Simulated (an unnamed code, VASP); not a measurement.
**One calculation of Al2O3, two programs**

```xyz
5
Lattice="2.8674 0.0000 0.0000 -1.4337 2.4832 0.0000 0.0000 0.0000 7.3011" Properties=species:S:1:pos:R:3 pbc="T T T"
Al    0.0000    0.0000    1.3919
Al    0.0000    0.0000    5.9092
O     0.0000    1.6555    2.0730
O     1.4337    0.8277    0.0000
O     0.0000    1.6555    5.2281
```

Alike in both runs: task relaxation of cell and atoms; functional PBE; dispersion D3(BJ); k mesh 12 × 12 × 4; occupations gaussian, width 0.02 eV; no spin polarisation.

|  | VASP | unnamed code |
| --- | --- | --- |
| version | VASP 6.6.1 | unnamed code |
| potentials or method | VASP PAW PBE potentials, release 64 (Al, O) | scalar-relativistic, plane waves, PAW |
| plane-wave cutoff (eV) | 600 | 420 |
| valence electrons in the cell | 24 | 24 |

|  | VASP | unnamed code | unnamed code less VASP |
| --- | --- | --- | --- |
| gap on the k mesh at the Fermi level, each at its own relaxed structure (eV) | 4.52 | 4.57 | +0.041 |
| relaxed volume (Å³/atom) | 10.31 | 10.40 | +0.088 |
| relaxed length of the cell vector where the two differ most in proportion (Å) | 7.238 | 7.301 | +0.0629 |

Run times:

|  | VASP | unnamed code |
| --- | --- | --- |
| wall time | not given | 15 s |
| run on | 1 core | 1 thread |
| processor | AMD EPYC 9R45 (Zen 5) | Arm Neoverse V1 |
| launch command | `mpirun -np 1 vasp_std > vasp.out` | `dft run input.yaml --threads 1 --pin off --max-ram 2560MiB --backend cpu --events-out ev --progress --plain --runs-dir out` |

Each time is that of a single run on a host shared with other jobs, which can slow it. The unnamed code's time covers its whole relaxation, of 2 steps. The unnamed code was a development build.
